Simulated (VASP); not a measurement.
# Tl (Im-3m) in VASP: notebook

The runs below take Tl through single point, relaxation of cell and atoms, with r2SCAN.

Program: VASP 6.6.1. These are calculated values, not measurements. Logs are shortened: lines on timing, memory, paths and dates and some standing lists are left out, and cuts for length are marked.

### Step 1. The cell of the first run

The structure is cubic, space group Im-3m (No. 229). Conventional cell: a = 3.971 Å, b = 3.971 Å, c = 3.971 Å, α = 90.00°, β = 90.00°, γ = 90.00°. Tl (site symmetry m-3m) has 14 Tl at 3.44 to 3.97 Å within 4.5 Å.

This isn't the form of Tl at room conditions, which is hcp.

### Step 2. Single point, r2SCAN (31.30 Å³/atom)

POSCAR reads:

```
Tl
1.0
   -1.9853539732      1.9853539732      1.9853539732
    1.9853539732     -1.9853539732      1.9853539732
    1.9853539732      1.9853539732     -1.9853539732
Tl
1
Direct
    0.0000000000      0.0000000000      0.0000000000
```

INCAR.step1 reads:

```
SYSTEM = Tl
PREC     = Accurate       ! precision mode
ENCUT    = 520            ! plane-wave cutoff, eV
ISMEAR   = -1             ! smearing method
SIGMA    = 0.1            ! smearing width, eV
LREAL    = .False.        ! projectors in reciprocal space
LASPH    = .True.         ! aspherical terms in the spheres
NELM     = 60             ! most SCF steps
NBANDS   = 12             ! bands
GGA      = PE             ! functional
ALGO     = Normal         ! electronic algorithm
EDIFF    = 1E-4           ! SCF threshold, eV
LWAVE    = .True.         ! write WAVECAR
LCHARG   = .False.        ! write CHGCAR
```

INCAR.step2 reads:

```
SYSTEM = Tl
PREC     = Accurate       ! precision mode
ENCUT    = 520            ! plane-wave cutoff, eV
EDIFF    = 1E-7           ! SCF threshold, eV
ISMEAR   = -1             ! smearing method
SIGMA    = 0.1            ! smearing width, eV
LREAL    = .False.        ! projectors in reciprocal space
LASPH    = .True.         ! aspherical terms in the spheres
NELM     = 60             ! most SCF steps
ALGO     = Normal         ! electronic algorithm
ISIF     = 2              ! what is computed and relaxed
LWAVE    = .False.        ! write WAVECAR
LCHARG   = .True.         ! write CHGCAR
METAGGA  = R2SCAN         ! meta-GGA
LMIXTAU  = .True.       
LELF     = .True.         ! ELF
LVHAR    = .True.       
NBANDS   = 12             ! bands
ISTART   = 1
```

KPOINTS reads:

```
regular mesh
0
Gamma
  13 13 13
  0 0 0
```

Potentials or basis: VASP PAW PBE potentials, release 64 (Tl_d).

Command:

```
$ cat potpaw_PBE.64/Tl_d/POTCAR > POTCAR
$ cp INCAR.step1 INCAR
$ mpirun -np 1 vasp_std > vasp.out
$ cp INCAR.step2 INCAR
$ mpirun -np 1 vasp_std > vasp.out
```

OUTCAR:

```text
SYSTEM = Tl
   PREC = Accurate
   ENCUT = 520
   EDIFF = 1E-7
   ISMEAR = -1
   LREAL = .False.
   LASPH = .True.
   NELM = 60
   ISIF = 2
   METAGGA = R2SCAN
   ISTART = 1

 ion  position               nearest neighbor table
   1  0.000  0.000  0.000-

  LATTYP: Found a body centered cubic cell.
 ALAT       =     3.9707079464

  Lattice vectors:

 A1 = (  -1.9853539732,   1.9853539732,   1.9853539732)
 A2 = (   1.9853539732,  -1.9853539732,   1.9853539732)
 A3 = (   1.9853539732,   1.9853539732,  -1.9853539732)

Analysis of symmetry for initial positions (statically):
=====================================================================
 Subroutine PRICEL returns:
 Original cell was already a primitive cell.

 Routine SETGRP: Setting up the symmetry group for a
 body centered cubic supercell.

 Subroutine GETGRP returns: Found 48 space group operations
 (whereof 48 operations were pure point group operations)
 out of a pool of 48 trial point group operations.

The static configuration has the point symmetry O_h .

Analysis of symmetry for dynamics (positions and initial velocities):
=====================================================================
 Subroutine PRICEL returns:
 Original cell was already a primitive cell.

 Routine SETGRP: Setting up the symmetry group for a
 body centered cubic supercell.

 Subroutine GETGRP returns: Found 48 space group operations
 (whereof 48 operations were pure point group operations)
 out of a pool of 48 trial point group operations.

The dynamic configuration has the point symmetry O_h .

 Subroutine INISYM returns: Found 48 space group operations
 (whereof 48 operations are pure point group operations),
 and found     1 'primitive' translations

----------------------------------------------------------------------------------------

                                     Primitive cell

  volume of cell :      31.3021

  direct lattice vectors                    reciprocal lattice vectors
    -1.985353973  1.985353973  1.985353973     0.000000000  0.251844259  0.251844259
     1.985353973 -1.985353973  1.985353973     0.251844259  0.000000000  0.251844259
     1.985353973  1.985353973 -1.985353973     0.251844259  0.251844259  0.000000000

  length of vectors
     3.438733953  3.438733953  3.438733953     0.356161567  0.356161567  0.356161567

  position of ions in fractional coordinates (direct lattice)
     0.000000000  0.000000000  0.000000000

  ion indices of the primitive-cell ions
   primitive index   ion index
                 1           1

----------------------------------------------------------------------------------------

 KPOINTS: regular mesh

Automatic generation of k-mesh.
 Grid dimensions read from file:
 generate k-points for:   13   13   13

 Generating k-lattice:

  Cartesian coordinates                     Fractional coordinates (reciprocal lattice)
     0.000000000  0.019372635  0.019372635     0.076923077  0.000000000  0.000000000
     0.019372635  0.000000000  0.019372635     0.000000000  0.076923077  0.000000000
     0.019372635  0.019372635  0.000000000     0.000000000  0.000000000  0.076923077

  Length of vectors
     0.027397044  0.027397044  0.027397044

  Shift w.r.t. Gamma in fractional coordinates (k-lattice)
     0.000000000  0.000000000  0.000000000

 Subroutine IBZKPT returns following result:
 ===========================================

 Found     84 irreducible k-points:

 Following reciprocal coordinates:
            Coordinates               Weight
  0.000000  0.000000  0.000000      1.000000
  0.076923  0.000000  0.000000     12.000000
  0.153846  0.000000  0.000000     12.000000
  0.230769  0.000000  0.000000     12.000000
  0.307692  0.000000  0.000000     12.000000
  0.384615  0.000000  0.000000     12.000000
[... 16 lines left out ...]
  0.153846  0.076923  0.076923     24.000000
  0.230769  0.076923  0.076923     24.000000
 [... further k-points ...]
   k-points           NKPTS =     84   k-points in BZ     NKDIM =     84   number of bands    NBANDS=     12
   number of dos      NEDOS =    301   number of ions     NIONS =      1
   total plane-waves  NPLWV =  21952
   dimension x,y,z NGX =    28 NGY =   28 NGZ =   28
   dimension x,y,z NGXF=    56 NGYF=   56 NGZF=   56
   ions per type =               1
   NGX,Y,Z   is equivalent  to a cutoff of  13.54, 13.54, 13.54 a.u.
   NGXF,Y,Z  is equivalent  to a cutoff of  27.07, 27.07, 27.07 a.u.
 SYSTEM =  Tl
   PREC   = accura    normal or accurate (medium, high low for compatibility)
   ISTART =      1    job   : 0-new  1-cont  2-samecut
   ICHARG =      0    charge: 1-file 2-atom 10-const
   ISPIN  =      1    spin polarized calculation?
   LNONCOLLINEAR =      F non collinear calculations
   LSORBIT =      F    spin-orbit coupling
   LASPH  =      T    aspherical Exc in radial PAW
   ENCUT  =  520.0 eV  38.22 Ry    6.18 a.u.   6.39  6.39  6.39*2*pi/ulx,y,z
   NELM   =     60;   NELMIN=  2; NELMDL=  0     # of ELM steps
   EDIFF  = 0.1E-06   stopping-criterion for ELM
   LREAL  =      F    real-space projection
   EDIFFG = 0.1E-05   stopping-criterion for IOM
   NSW    =      0    number of steps for IOM
   IBRION =     -1    ionic relax: 0-MD 1-quasi-New 2-CG
   NFREE  =      0    steps in history (QN), initial steepest desc. (CG)
   ISIF   =      2    stress and relaxation
   ISYM   =      2    0-nonsym 1-usesym 2-fastsym
   POTIM  = 0.5000    time-step for ionic-motion
   TEBEG  =    0.0;   TEEND  =   0.0 temperature during run
   PSTRESS=    0.0 pullay stress
   NELECT =      13.0000    total number of electrons
   NUPDOWN=      -1.0000    fix difference up-down
   EMIN   =  10.00;   EMAX   =-10.00  energy-range for DOS
   EFERMI =   0.00;   METHOD = LEGACY
   ISMEAR =    -1;   SIGMA  =   0.10  broadening in eV -4-tet -1-fermi 0-gaus
   EFERMI_NEDOS =   21; number of points for ismear=-14 and -15
   IALGO  =     38    algorithm
   IMIX   =      4    mixing-type and parameters
     AMIX     =   0.40;   BMIX     =  1.00
     AMIX_MAG =   1.60;   BMIX_MAG =  1.00
  volume/ion in A,a.u.               =      31.30       211.24
  Fermi-wavevector in a.u.,A,eV,Ry     =   1.221419  2.308147 20.298047  1.491864
  Thomas-Fermi vector in A             =   2.356602
   LORBIT       =      0    0 simple, 1 ext, 2 COOP (PROOUT), +10 PAW based schemes
   METAGGA = R2SCAN    functional components
   LHFCALC =     F    Hartree Fock is set to
   AEXX    =    0.0000 exact exchange contribution
   IVDW    =     0    specifies the selected vdW correction
   LEPSILON=     F    determine dielectric tensor
   LRPA    =     F    only Hartree local field effects (RPA)
 non-spin polarized calculation
  energy-cutoff  :      520.00
  volume of cell :       31.30
 maximum number of plane-waves:       887
 NGX is ok and might be reduce to    28

 number of electron      12.9999998 magnetization

 Free energy of the ion-electron system (eV)
  ---------------------------------------------------
  ext. energy  EPLUGINS =         0.00000000
  ---------------------------------------------------
  free energy    TOTEN  =       -53.17603168 eV

  energy without entropy =      -53.15815313  energy(sigma->0) =      -53.16709240

 E-fermi :   5.6629     XC(G=0): -10.3262

 val. band max:        5.6467636449   @ k =  -0.3846  -0.4615   0.2308
 cond. band min:       5.7179581261   @ k =  -0.3846   0.4615   0.2308
 fundamental gap:      0.0711944812
 Fermi energy:         5.6629467646

 k-point     1 :       0.0000    0.0000    0.0000
  band No.  band energies     occupation
      1      -6.4938      2.00000
      2      -6.4938      2.00000
      3      -6.4938      2.00000
      4      -6.1340      2.00000
      5      -6.1340      2.00000
      6      -4.2134      2.00000
      7      15.8030      0.00000
      8      15.8030      0.00000
      9      15.8030      0.00000
     10      18.4463      0.00000
     11      18.4463      0.00000
     12      18.4463      0.00000

 k-point     2 :       0.0769    0.0000    0.0000
  band No.  band energies     occupation
      1      -6.5023      2.00000
      2      -6.4866      2.00000
      3      -6.4620      2.00000
      4      -6.1433      2.00000
      5      -6.1343      2.00000
      6      -4.0855      2.00000
      7      14.5203      0.00000
      8      15.3545      0.00000
      9      15.5811      0.00000
     10      17.8282      0.00000
     11      18.2583      0.00000
     12      18.3640      0.00000

 k-point     3 :       0.1538    0.0000    0.0000
  band No.  band energies     occupation
      1      -6.5258      2.00000
      2      -6.4749      2.00000
      3      -6.3725      2.00000
      4      -6.1656      2.00000
      5      -6.1350      2.00000
      6      -3.6961      2.00000
      7      12.0930      0.00000
      8      14.3615      0.00000
      9      14.9730      0.00000
     10      17.0498      0.00000
     11      17.8695      0.00000
     12      18.5144      0.00000

 k-point     4 :       0.2308    0.0000    0.0000
  band No.  band energies     occupation
      1      -6.5587      2.00000
      2      -6.4806      2.00000
      3      -6.2429      2.00000
      4      -6.1834      2.00000
      5      -6.1358      2.00000
      6      -3.0393      2.00000
      7       9.5661      0.00000
      8      13.2758      0.00000
      9      14.2238      0.00000
     10      16.4399      0.00000
     11      17.4841      0.00000
     12      19.0759      0.00000

 k-point     5 :       0.3077    0.0000    0.0000
  band No.  band energies     occupation
      1      -6.5935      2.00000
      2      -6.5137      2.00000
      3      -6.1823      2.00000
      4      -6.1362      2.00000
      5      -6.1003      2.00000
      6      -2.1257      2.00000
      7       7.1879      0.00000
      8      12.3274      0.00000
      9      13.5541      0.00000
     10      16.0107      0.00000
     11      17.1785      0.00000
     12      19.9401      0.00000
[... 228 lines left out ...]
      1      -6.5900      2.00000
      2      -6.3444      2.00000
      3      -6.2620      2.00000
      4      -6.1265      2.00000
      5      -6.0676      2.00000
      6       0.8503      2.00000
      7       4.9738      1.99797
      8       6.0714      0.03312
      9      11.8444      0.00000
     10      18.7644      0.00000
     11      19.1055      0.00000
     12      20.2483      0.00000

 k-point    22 :       0.0769    0.0769    0.0769
  band No.  band energies     occupation
      1      -6.5123      2.00000
      2      -6.5123      2.00000
      3      -6.3152      2.00000
      4      -6.1523      2.00000
      5      -6.1523      2.00000
      6      -3.4314      2.00000
      7      11.2328      0.00000
      8      13.5237      0.00000
      9      13.5237      0.00000
     10      18.4260      0.00000
     11      18.4260      0.00000
     12      19.1306      0.00000

 k-point    23 :       0.1538    0.0769    0.0769
  band No.  band energies     occupation
      1      -6.5453      2.00000
      2      -6.5018      2.00000
      3      -6.2211      2.00000
      4      -6.1684      2.00000
      5      -6.1451      2.00000
      6      -2.7727      2.00000
      7       9.2636      0.00000
      8      11.9758      0.00000
      9      12.7065      0.00000
     10      18.5017      0.00000
     11      19.0315      0.00000
     12      19.4629      0.00000

 k-point    24 :       0.2308    0.0769    0.0769
  band No.  band energies     occupation
      1      -6.5775      2.00000
      2      -6.5044      2.00000
      3      -6.1768      2.00000
      4      -6.1398      2.00000
      5      -6.1159      2.00000
      6      -1.8701      2.00000
      7       7.1874      0.00000
      8      10.8476      0.00000
      9      12.0469      0.00000
     10      18.1459      0.00000
     11      18.9348      0.00000
     12      20.2975      0.00000

 [... further k-points ...]

------------------------ aborting loop because EDIFF is reached ----------------------------------------

  FORCE on cell =-STRESS in cart. coord.  units (eV):
  Direction    XX          YY          ZZ          XY          YZ          ZX
  --------------------------------------------------------------------------------------
  -------------------------------------------------------------------------------------
  Total       -0.2204973     -0.2204973     -0.2204973      0.0000000     -0.0000000      0.0000000
  in kB      -11.2860007    -11.2860007    -11.2860007      0.0000000     -0.0000000      0.0000000
  external PRESSURE =     -11.2860007 kB  Pullay stress =       0.0000000 kB

 VOLUME and BASIS-vectors are now :
 -----------------------------------------------------------------------------
  energy-cutoff  :      520.00
  volume of cell :       31.30
      direct lattice vectors                 reciprocal lattice vectors
    -1.985353973  1.985353973  1.985353973     0.000000000  0.251844259  0.251844259
     1.985353973 -1.985353973  1.985353973     0.251844259  0.000000000  0.251844259
     1.985353973  1.985353973 -1.985353973     0.251844259  0.251844259  0.000000000

 POSITION                                       TOTAL-FORCE (eV/Angst)
 -----------------------------------------------------------------------------------
      0.00000      0.00000      0.00000        -0.000000      0.000000      0.000000
 -----------------------------------------------------------------------------------
    total drift:                               -0.000000     -0.000000     -0.000000

  FREE ENERGIE OF THE ION-ELECTRON SYSTEM (eV)
  ---------------------------------------------------
  free  energy   TOTEN  =       -53.1760316768 eV

  energy  without entropy=      -53.1581531321  energy(sigma->0) =      -53.16709240
```

Run time: 2.9 min. Hardware: 1 thread of Intel Xeon 8259CL, shared host; peak memory 0.18 GiB.

What came out:

```
Free energy            : -53.1760 eV
Pressure               : -1.1 GPa
Band gap on the k mesh : zero (an odd number of electrons rules out a gap without spin polarisation)
```

Levels at points of the mesh, in eV from the Fermi level:
```tsv
k point	band 3	band 4	band 5	band 6	band 7	band 8	band 9	band 10
(0.00, 0.00, 0.00)	-12.16	-11.80	-11.80	-9.88	10.14	10.14	10.14	12.78
```

Caveat: the PAW data sets were made with another functional, which shifts forces and pressure a little; spin-orbit coupling is left out, which moves the levels of the heavy elements.

### Step 3. Single point, r2SCAN (32.51 Å³/atom)

This run uses another cell than the first one, of 32.51 Å³/atom.

POSCAR reads:

```
Tl
1.0
   -2.0104877043      2.0104877043      2.0104877043
    2.0104877043     -2.0104877043      2.0104877043
    2.0104877043      2.0104877043     -2.0104877043
Tl
1
Direct
    0.0000000000      0.0000000000      0.0000000000
```

INCAR.step1 reads:

```
PREC = Accurate ; ENCUT = 520
ISMEAR = -1 ; SIGMA = 0.1
LREAL = F ; LASPH = T
NELM = 100 ; NBANDS = 12
GGA = PE ; ALGO = Normal
EDIFF = 1E-4 ; LWAVE = T
LCHARG = F
```

INCAR.step2 reads:

```
PREC = Accurate ; ENCUT = 520
EDIFF = 1E-7 ; ISMEAR = -1
SIGMA = 0.1 ; LREAL = F
LASPH = T ; NELM = 100
ALGO = Normal ; ISIF = 2
LWAVE = F ; LCHARG = T
METAGGA = R2SCAN ; LMIXTAU = T
LELF = T ; LVHAR = T
NBANDS = 12 ; ISTART = 1
```

KPOINTS reads:

```
Automatic mesh
0
Gamma
  13 13 13
```

Potentials or basis: VASP PAW PBE potentials, release 64 (Tl_d).

Command:

```
$ cat potpaw_PBE.64/Tl_d/POTCAR > POTCAR
$ cp INCAR.step1 INCAR
$ mpirun -np 1 vasp_std > vasp.out
$ cp INCAR.step2 INCAR
$ mpirun -np 1 vasp_std > vasp.out
```

OUTCAR:

```text
PREC = Accurate
   ENCUT = 520
   EDIFF = 1E-7
   ISMEAR = -1
   LREAL = F
   LASPH = T
   NELM = 100
   ISIF = 2
   METAGGA = R2SCAN
   ISTART = 1

 ion  position               nearest neighbor table
   1  0.000  0.000  0.000-

  LATTYP: Found a body centered cubic cell.
 ALAT       =     4.0209754086

  Lattice vectors:

 A1 = (  -2.0104877043,   2.0104877043,   2.0104877043)
 A2 = (   2.0104877043,  -2.0104877043,   2.0104877043)
[... 538 lines left out ...]
     11      18.3175      0.00000
     12      19.6443      0.00000

 [... further k-points ...]

------------------------ aborting loop because EDIFF is reached ----------------------------------------

  FORCE on cell =-STRESS in cart. coord.  units (eV):
  Direction    XX          YY          ZZ          XY          YZ          ZX
  --------------------------------------------------------------------------------------
  -------------------------------------------------------------------------------------
  Total       -0.4047952     -0.4047952     -0.4047952     -0.0000000      0.0000000     -0.0000000
  in kB      -19.9517826    -19.9517826    -19.9517826     -0.0000000      0.0000000     -0.0000000
  external PRESSURE =     -19.9517826 kB  Pullay stress =       0.0000000 kB

 VOLUME and BASIS-vectors are now :
 -----------------------------------------------------------------------------
  energy-cutoff  :      520.00
  volume of cell :       32.51
      direct lattice vectors                 reciprocal lattice vectors
    -2.010487704  2.010487704  2.010487704     0.000000000  0.248695876  0.248695876
     2.010487704 -2.010487704  2.010487704     0.248695876  0.000000000  0.248695876
     2.010487704  2.010487704 -2.010487704     0.248695876  0.248695876  0.000000000

 POSITION                                       TOTAL-FORCE (eV/Angst)
 -----------------------------------------------------------------------------------
      0.00000      0.00000      0.00000         0.000000      0.000000     -0.000000
 -----------------------------------------------------------------------------------
    total drift:                               -0.000000     -0.000000     -0.000000

  FREE ENERGIE OF THE ION-ELECTRON SYSTEM (eV)
  ---------------------------------------------------
  free  energy   TOTEN  =       -53.1646934123 eV

  energy  without entropy=      -53.1464269848  energy(sigma->0) =      -53.15556020
```

OSZICAR.step1:

```text
N       E                     dE             d eps       ncg     rms          rms(c)
DAV:   1     0.517130556352E+02    0.51713E+02   -0.66444E+03  2128   0.923E+02
DAV:   2    -0.166173973860E+01   -0.53375E+02   -0.52512E+02  2300   0.212E+02
DAV:   3    -0.224282052562E+01   -0.58108E+00   -0.58051E+00  2344   0.202E+01
DAV:   4    -0.224574139424E+01   -0.29209E-02   -0.29207E-02  2316   0.165E+00
DAV:   5    -0.224578118720E+01   -0.39793E-04   -0.39793E-04  2324   0.186E-01    0.145E+00
DAV:   6    -0.222922579405E+01    0.16555E-01   -0.27401E-02  2176   0.149E+00    0.107E+00
DAV:   7    -0.222652244513E+01    0.27033E-02   -0.88037E-03  2244   0.836E-01    0.491E-01
DAV:   8    -0.222642759444E+01    0.94851E-04   -0.32868E-04  2260   0.172E-01
   1 F= -.22264276E+01 E0= -.22170647E+01  d E =-.187257E-01
```

It took 3.3 min on 1 thread of Intel Xeon 8259CL, shared host; peak memory 0.18 GiB.

Results:

```yaml
Free_energy: -53.1647 eV
Pressure: -2.0 GPa
Band_gap_on_the_k_mesh: zero (an odd number of electrons rules out a gap without spin polarisation)
```

Levels at points of the mesh, in eV from the Fermi level:
| k point | band 2 | band 3 | band 4 | band 5 | band 6 | band 7 | band 8 | band 9 | band 10 | band 11 |
| --- | --- | --- | --- | --- | --- | --- | --- | --- | --- | --- |
| (0.00, 0.00, 0.00) | -12.13 | -12.13 | -11.80 | -11.80 | -9.66 | 9.74 | 9.74 | 9.74 | 12.66 | 12.66 |

Caveat: the PAW data sets were made with another functional, which shifts forces and pressure a little; spin-orbit coupling is left out, which moves the levels of the heavy elements.

(Part 1 of 3 ends here.)

The gap in the log of VASP goes by the Fermi energy; the results here count the filled bands.